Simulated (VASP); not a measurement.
# Be2Al5 (P4/mmm) in VASP: single point with PBE

Aim: the single point of Be2Al5 with PBE.

Everything below comes from runs of VASP 6.6.1. Logs are shortened: lines on timing, memory, paths and dates and some standing lists are left out, and cuts for length are marked.

## (1) The cell of the first run

Symmetry: P4/mmm, No. 123, tetragonal system. The conventional cell has a = 6.303 Å, b = 6.303 Å, c = 2.798 Å, α = 90.00°, β = 90.00°, γ = 90.00°. Be (site symmetry mmm) has 12 Al at 2.66 to 3.45 Å and 2 Be at 2.80 Å within 3.5 Å. Within 3.4 Å of Al (site symmetry m2m) lie 5 Al at 2.59 to 2.80 Å and 4 Be at 2.66 Å. Al (site symmetry 4/mmm) has 6 Al at 2.59 to 2.80 Å and 8 Be at 3.45 Å within 3.5 Å.

The cell was generated, and may not be a known phase.

## (2) Single point, PBE

File INCAR:

```
PREC = Accurate ; ENCUT = 600
EDIFF = 1E-6 ; ISMEAR = 0
SIGMA = 0.1 ; LREAL = False
LASPH = True ; NELM = 120
ALGO = Normal ; ISIF = 2
LWAVE = False ; LCHARG = False
GGA = PE ; NBANDS = 18
GGA_COMPAT = False
```

File KPOINTS:

```
Automatic mesh
0
Gamma
  4 4 6
```

File POSCAR:

```
Be2Al5
1.0
    6.3030786695      0.0000000000      0.0000000000
    0.0000000000      6.3030786695      0.0000000000
    0.0000000000      0.0000000000      2.7981931978
Be Al
2 5
Direct
    0.5000000000      0.0000000000      0.0000000000
    0.0000000000      0.5000000000      0.0000000000
    0.7909784523      0.7909784523      0.5000000000
    0.2090215477      0.2090215477      0.5000000000
    0.2090215477      0.7909784523      0.5000000000
    0.7909784523      0.2090215477      0.5000000000
    0.5000000000      0.5000000000      0.5000000000
```

Potentials or basis: VASP PAW PBE potentials, release 64 (Be, Al).

Launch:

```
> cat potpaw_PBE.64/Be/POTCAR potpaw_PBE.64/Al/POTCAR > POTCAR
> mpirun -np 1 vasp_std > vasp.out
```

OUTCAR:

```text
PREC = Accurate
   ENCUT = 600
   EDIFF = 1E-6
   ISMEAR = 0
   LREAL = False
   LASPH = True
   NELM = 120
   ISIF = 2
   GGA = PE

 ion  position               nearest neighbor table
   1  0.500  0.000  0.000-   3 2.66   4 2.66   5 2.66   6 2.66   3 2.66   4 2.66   5 2.66   6 2.66

   2  0.000  0.500  0.000-   3 2.66   4 2.66   5 2.66   6 2.66   3 2.66   4 2.66   5 2.66   6 2.66

   3  0.791  0.791  0.500-   7 2.59   6 2.63   5 2.63   2 2.66   1 2.66   1 2.66   2 2.66
   4  0.209  0.209  0.500-   7 2.59   6 2.63   5 2.63   2 2.66   1 2.66   1 2.66   2 2.66
   5  0.209  0.791  0.500-   7 2.59   4 2.63   3 2.63   2 2.66   1 2.66   1 2.66   2 2.66
   6  0.791  0.209  0.500-   7 2.59   4 2.63   3 2.63   2 2.66   1 2.66   1 2.66   2 2.66
   7  0.500  0.500  0.500-   3 2.59   4 2.59   5 2.59   6 2.59

  LATTYP: Found a simple tetragonal cell.
 ALAT       =     6.3030786695
 C/A-ratio  =     0.4439407065

  Lattice vectors:

 A1 = (   6.3030786695,   0.0000000000,   0.0000000000)
 A2 = (   0.0000000000,   6.3030786695,   0.0000000000)
 A3 = (   0.0000000000,   0.0000000000,   2.7981931978)

Analysis of symmetry for initial positions (statically):
=====================================================================
 Subroutine PRICEL returns:
 Original cell was already a primitive cell.

 Routine SETGRP: Setting up the symmetry group for a
 simple tetragonal supercell.

 Subroutine GETGRP returns: Found 16 space group operations
 (whereof 16 operations were pure point group operations)
 out of a pool of 16 trial point group operations.

The static configuration has the point symmetry D_4h.

Analysis of symmetry for dynamics (positions and initial velocities):
=====================================================================
 Subroutine PRICEL returns:
 Original cell was already a primitive cell.

 Routine SETGRP: Setting up the symmetry group for a
 simple tetragonal supercell.

 Subroutine GETGRP returns: Found 16 space group operations
 (whereof 16 operations were pure point group operations)
 out of a pool of 16 trial point group operations.

The dynamic configuration has the point symmetry D_4h.

 Subroutine INISYM returns: Found 16 space group operations
 (whereof 16 operations are pure point group operations),
 and found     1 'primitive' translations

----------------------------------------------------------------------------------------

                                     Primitive cell

  volume of cell :     111.1689

  direct lattice vectors                    reciprocal lattice vectors
     6.303078669  0.000000000  0.000000000     0.158652629  0.000000000  0.000000000
     0.000000000  6.303078669  0.000000000     0.000000000  0.158652629  0.000000000
     0.000000000  0.000000000  2.798193198     0.000000000  0.000000000  0.357373465

  length of vectors
     6.303078669  6.303078669  2.798193198     0.158652629  0.158652629  0.357373465

  position of ions in fractional coordinates (direct lattice)
     0.500000000  0.000000000  0.000000000
     0.000000000  0.500000000  0.000000000
     0.790978452  0.790978452  0.500000000
     0.209021548  0.209021548  0.500000000
     0.209021548  0.790978452  0.500000000
     0.790978452  0.209021548  0.500000000
     0.500000000  0.500000000  0.500000000

  ion indices of the primitive-cell ions
   primitive index   ion index
                 1           1
                 2           2
                 3           3
                 4           4
                 5           5
                 6           6
                 7           7

----------------------------------------------------------------------------------------

 KPOINTS: Automatic mesh

Automatic generation of k-mesh.
 Grid dimensions read from file:
 generate k-points for:    4    4    6

 Generating k-lattice:

  Cartesian coordinates                     Fractional coordinates (reciprocal lattice)
     0.039663157  0.000000000  0.000000000     0.250000000  0.000000000  0.000000000
     0.000000000  0.039663157  0.000000000     0.000000000  0.250000000  0.000000000
     0.000000000  0.000000000  0.059562244     0.000000000  0.000000000  0.166666667

  Length of vectors
     0.039663157  0.039663157  0.059562244

  Shift w.r.t. Gamma in fractional coordinates (k-lattice)
     0.000000000  0.000000000  0.000000000

 Subroutine IBZKPT returns following result:
 ===========================================

 Found     24 irreducible k-points:

 Following reciprocal coordinates:
            Coordinates               Weight
  0.000000  0.000000  0.000000      1.000000
  0.250000  0.000000  0.000000      4.000000
  0.500000  0.000000  0.000000      2.000000
  0.250000  0.250000  0.000000      4.000000
  0.500000  0.250000  0.000000      4.000000
  0.500000  0.500000  0.000000      1.000000
[... 16 lines left out ...]
  0.500000  0.250000  0.500000      4.000000
  0.500000  0.500000  0.500000      1.000000
   k-points           NKPTS =     24   k-points in BZ     NKDIM =     24   number of bands    NBANDS=     18
   number of dos      NEDOS =    301   number of ions     NIONS =      7
   total plane-waves  NPLWV =  60000
   dimension x,y,z NGX =    50 NGY =   50 NGZ =   24
   dimension x,y,z NGXF=   100 NGYF=  100 NGZF=   48
   ions per type =               2   5
   NGX,Y,Z   is equivalent  to a cutoff of  13.19, 13.19, 14.26 a.u.
   NGXF,Y,Z  is equivalent  to a cutoff of  26.38, 26.38, 28.52 a.u.
 SYSTEM =  unknown system
   PREC   = accura    normal or accurate (medium, high low for compatibility)
   ISTART =      0    job   : 0-new  1-cont  2-samecut
   ICHARG =      2    charge: 1-file 2-atom 10-const
   ISPIN  =      1    spin polarized calculation?
   LNONCOLLINEAR =      F non collinear calculations
   LSORBIT =      F    spin-orbit coupling
   LASPH  =      T    aspherical Exc in radial PAW
   ENCUT  =  600.0 eV  44.10 Ry    6.64 a.u.  12.59 12.59  5.59*2*pi/ulx,y,z
   NELM   =    120;   NELMIN=  2; NELMDL= -5     # of ELM steps
   EDIFF  = 0.1E-05   stopping-criterion for ELM
   LREAL  =      F    real-space projection
[... 7 lines left out ...]
   TEBEG  =    0.0;   TEEND  =   0.0 temperature during run
   PSTRESS=    0.0 pullay stress
   NELECT =      19.0000    total number of electrons
   NUPDOWN=      -1.0000    fix difference up-down
   EMIN   =  10.00;   EMAX   =-10.00  energy-range for DOS
   EFERMI =   0.00;   METHOD = LEGACY
   ISMEAR =     0;   SIGMA  =   0.10  broadening in eV -4-tet -1-fermi 0-gaus
   EFERMI_NEDOS =   21; number of points for ismear=-14 and -15
   IALGO  =     38    algorithm
   IMIX   =      4    mixing-type and parameters
     AMIX     =   0.40;   BMIX     =  1.00
     AMIX_MAG =   1.60;   BMIX_MAG =  1.00
  volume/ion in A,a.u.               =      15.88       107.17
  Fermi-wavevector in a.u.,A,eV,Ry     =   0.908514  1.716843 11.230219  0.825398
  Thomas-Fermi vector in A             =   2.032449
   LORBIT       =      0    0 simple, 1 ext, 2 COOP (PROOUT), +10 PAW based schemes
   GGA     = PE    functional components
   LHFCALC =     F    Hartree Fock is set to
   AEXX    =    0.0000 exact exchange contribution
   IVDW    =     0    specifies the selected vdW correction
   LEPSILON=     F    determine dielectric tensor
   LRPA    =     F    only Hartree local field effects (RPA)
 non-spin polarized calculation
 Gauss-broadening in eV      SIGMA  =   0.10
  energy-cutoff  :      600.00
  volume of cell :      111.17
 maximum number of plane-waves:      3742
   NGX = 25   NGY = 25   NGZ = 11

 number of electron      19.0000000 magnetization

 Free energy of the ion-electron system (eV)
  ---------------------------------------------------
  ext. energy  EPLUGINS =         0.00000000
  ---------------------------------------------------
  free energy    TOTEN  =       -23.58577507 eV

  energy without entropy =      -23.57129305  energy(sigma->0) =      -23.57853406

 E-fermi :   6.5759     XC(G=0):  -9.8133

 val. band max:        6.5701491510   @ k =   0.5000   0.0000   0.3333
 cond. band min:       6.6860601342   @ k =   0.5000   0.2500   0.3333
 fundamental gap:      0.1159109832
 Fermi energy:         6.5758702515

 k-point     1 :       0.0000    0.0000    0.0000
  band No.  band energies     occupation
      1      -3.8009      2.00000
      2      -0.6385      2.00000
      3      -0.6385      2.00000
      4       0.0192      2.00000
      5       0.1568      2.00000
      6       2.8207      2.00000
[... 10 lines left out ...]
     17      12.9496      0.00000
     18      13.0758      0.00000

 k-point     2 :       0.2500    0.0000    0.0000
  band No.  band energies     occupation
      1      -3.5792      2.00000
      2      -1.8328      2.00000
      3      -0.4254      2.00000
      4       0.2830      2.00000
      5       1.4519      2.00000
      6       1.4785      2.00000
[... 10 lines left out ...]
     17      12.6246      0.00000
     18      13.3748      0.00000

 k-point     3 :       0.5000    0.0000    0.0000
  band No.  band energies     occupation
      1      -2.9463      2.00000
      2      -2.8880      2.00000
      3       0.0119      2.00000
      4       0.6006      2.00000
      5       0.7057      2.00000
      6       1.0750      2.00000
[... 10 lines left out ...]
     17      13.0521      0.00000
     18      13.0742      0.00000

 k-point     4 :       0.2500    0.2500    0.0000
  band No.  band energies     occupation
      1      -3.3582      2.00000
      2      -1.6853      2.00000
      3      -1.5374      2.00000
      4       0.1038      2.00000
      5       1.8026      2.00000
      6       2.0377      2.00000
[... 375 lines left out ...]
      4       2.6220      2.00000
      5       3.0933      2.00000
      6       3.2973      2.00000
[... 10 lines left out ...]
     17      10.5909      0.00000
     18      10.9094      0.00000

 k-point    23 :       0.5000    0.2500    0.5000
  band No.  band energies     occupation
      1       1.2464      2.00000
      2       1.2753      2.00000
      3       2.1905      2.00000
      4       2.3212      2.00000
      5       3.0876      2.00000
      6       3.1073      2.00000
[... 10 lines left out ...]
     17       9.6265      0.00000
     18      10.8605      0.00000

 k-point    24 :       0.5000    0.5000    0.5000
  band No.  band energies     occupation
      1       1.7532      2.00000
      2       1.7532      2.00000
      3       2.1437      2.00000
      4       2.2045      2.00000
      5       2.5688      2.00000
      6       2.8815      2.00000
[... 10 lines left out ...]
     17       9.5263      0.00000
     18       9.9489      0.00000

------------------------ aborting loop because EDIFF is reached ----------------------------------------

  FORCE on cell =-STRESS in cart. coord.  units (eV):
  Direction    XX          YY          ZZ          XY          YZ          ZX
  --------------------------------------------------------------------------------------
  -------------------------------------------------------------------------------------
  Total       -0.0233139     -0.0233139      0.0704628      0.0000000      0.0000000      0.0000000
  in kB       -0.3360024     -0.3360024      1.0155178      0.0000000      0.0000000      0.0000000
  external PRESSURE =       0.1145043 kB  Pullay stress =       0.0000000 kB

 VOLUME and BASIS-vectors are now :
 -----------------------------------------------------------------------------
  energy-cutoff  :      600.00
  volume of cell :      111.17
      direct lattice vectors                 reciprocal lattice vectors
     6.303078669  0.000000000  0.000000000     0.158652629  0.000000000  0.000000000
     0.000000000  6.303078669  0.000000000     0.000000000  0.158652629  0.000000000
     0.000000000  0.000000000  2.798193198     0.000000000  0.000000000  0.357373465

 POSITION                                       TOTAL-FORCE (eV/Angst)
 -----------------------------------------------------------------------------------
      3.15154      0.00000      0.00000         0.000000      0.000000      0.000000
      0.00000      3.15154      0.00000         0.000000      0.000000      0.000000
      4.98560      4.98560      1.39910         0.001518      0.001518      0.000000
      1.31748      1.31748      1.39910        -0.001518     -0.001518     -0.000000
      1.31748      4.98560      1.39910        -0.001518      0.001518      0.000000
      4.98560      1.31748      1.39910         0.001518     -0.001518     -0.000000
      3.15154      3.15154      1.39910         0.000000      0.000000      0.000000
 -----------------------------------------------------------------------------------
    total drift:                               -0.000000      0.000000      0.000000

  FREE ENERGIE OF THE ION-ELECTRON SYSTEM (eV)
  ---------------------------------------------------
  free  energy   TOTEN  =       -23.5857750670 eV

  energy  without entropy=      -23.5712930510  energy(sigma->0) =      -23.57853406
```

Wall time 48 s (1 thread of Intel Xeon 8481C, shared host); peak memory 0.25 GiB.

Results:

```yaml
Free_energy: -23.5858 eV
Pressure: 0.0 GPa
Band_gap_on_the_k_mesh: zero (an odd number of electrons rules out a gap without spin polarisation)
```

Forces on the atoms (eV/Å):
```
Be   0.000  0.000  0.000
Be   0.000  0.000  0.000
Al   0.002  0.002  0.000
Al  -0.002 -0.002  0.000
Al  -0.002  0.002  0.000
Al   0.002 -0.002  0.000
Al   0.000  0.000  0.000
```

Stress tensor (GPa, compression positive):
```
-0.03  0.00  0.00
 0.00 -0.03  0.00
 0.00  0.00  0.10
```

Levels at points of the mesh, in eV from the Fermi level:
| k point | band 5 | band 6 | band 7 | band 8 | band 9 | band 10 | band 11 | band 12 | band 13 | band 14 |
| --- | --- | --- | --- | --- | --- | --- | --- | --- | --- | --- |
| (0.00, 0.00, 0.00) | -6.42 | -3.76 | -3.76 | -3.33 | -2.27 | 2.61 | 2.61 | 3.95 | 4.67 | 5.37 |
| (0.50, 0.00, 0.00) | -5.87 | -5.50 | -2.80 | -2.11 | 0.30 | 0.96 | 1.37 | 1.41 | 3.27 | 3.62 |
| (0.50, 0.50, 0.00) | -3.16 | -1.78 | -1.78 | -1.60 | -1.52 | -1.30 | -0.71 | -0.71 | 4.06 | 5.40 |
| (0.00, 0.00, 0.50) | -2.78 | -2.72 | -2.54 | -2.54 | -1.38 | -1.18 | 0.28 | 0.28 | 0.49 | 0.61 |
| (0.50, 0.00, 0.50) | -2.26 | -2.26 | -2.15 | -1.74 | -1.60 | -1.43 | -0.91 | -0.37 | 0.74 | 1.92 |
| (0.50, 0.50, 0.50) | -4.01 | -3.69 | -3.58 | -3.58 | 1.08 | 1.25 | 1.25 | 1.38 | 1.74 | 2.45 |

Caveat: the k points lie up to 0.37 Å⁻¹ apart, too coarse for converged energies and pressures of a metal.

The gap in the log of VASP goes by the Fermi energy; the results here count the filled bands.